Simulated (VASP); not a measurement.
Runs of VASP 6.6.1 on Hg. The structure is that of space group P6_3/mmc (No. 194), or close to it. The cells are those of the table. 

| task | cell | k mesh | cutoff (eV) | gap on the mesh (eV) | pressure (GPa) |
| --- | --- | --- | --- | --- | --- |
| single point | a = 3.114, b = 3.114, c = 5.283 Å, angles 90.0, 90.0, 120.0°, 2 atoms | 19 × 19 × 10 | 520 | none | 0.4 |
| single point | a = 3.029, b = 3.029, c = 5.138 Å, angles 90.0, 90.0, 120.0°, 2 atoms | 13 × 13 × 7 | 520 | none | 6.3 |
| single point | a = 3.234, b = 3.234, c = 5.486 Å, angles 90.0, 90.0, 120.0°, 2 atoms | 13 × 13 × 7 | 520 | none | (b) |
| single point | a = 3.114, b = 3.114, c = 5.283 Å, angles 90.0, 90.0, 120.0°, 2 atoms | 11 × 11 × 6 | 520 | none | 0.6 |
| single point | a = 3.195, b = 3.195, c = 5.420 Å, angles 90.0, 90.0, 120.0°, 2 atoms | 13 × 13 × 7 | 520 | none | (c) |
| single point | a = 3.114, b = 3.114, c = 5.283 Å, angles 90.0, 90.0, 120.0°, 2 atoms | 13 × 13 × 7 | 520 | none | 0.5 |
| single point | a = 3.155, b = 3.155, c = 5.352 Å, angles 90.0, 90.0, 120.0°, 2 atoms | 13 × 13 × 7 | 520 | none | -1.2 |
| single point | a = 2.984, b = 2.984, c = 5.062 Å, angles 90.0, 90.0, 120.0°, 2 atoms | 13 × 13 × 7 | 520 | none | 10.9 |
| relaxation of cell and atoms | relaxed from a = 3.195, b = 3.195, c = 5.218 Å, angles 90.0, 90.0, 120.0°, 2 atoms | 11 × 11 × 6 | 600 | none | 0.0 |
| single point | a = 3.072, b = 3.072, c = 5.211 Å, angles 90.0, 90.0, 120.0°, 2 atoms | 13 × 13 × 7 | 520 | none | (a) |

Alike in all rows: level LDA; potentials or basis VASP PAW LDA potentials, release 64 (Hg); no spin polarisation; smearing fermi-dirac 0.1 eV.

Problem. Estimate the missing entries.

Solution. (a) 2.9; (b) -3.2; (c) -2.4.

Caveats: spin-orbit coupling is left out, which moves the levels of the heavy elements; the cell stands under pressure (at least some runs); the cell stands under tension (at least some runs).

A k mesh can miss the band edges, and the runs leave out spin-orbit coupling on Hg.

A gap of «none» marks levels without a gap at the run's occupations.

Wall times with 2 atoms in the input: LDA single point (9 runs), 41 s to 2.2 min each; LDA cell relaxation, 8.2 min. They ran on one MPI rank of virtual AMD Turin. Launch command: `mpirun -np 1 vasp_std > vasp.out`. This isn't a like-for-like benchmark. The hosts were shared, so the times are rough.
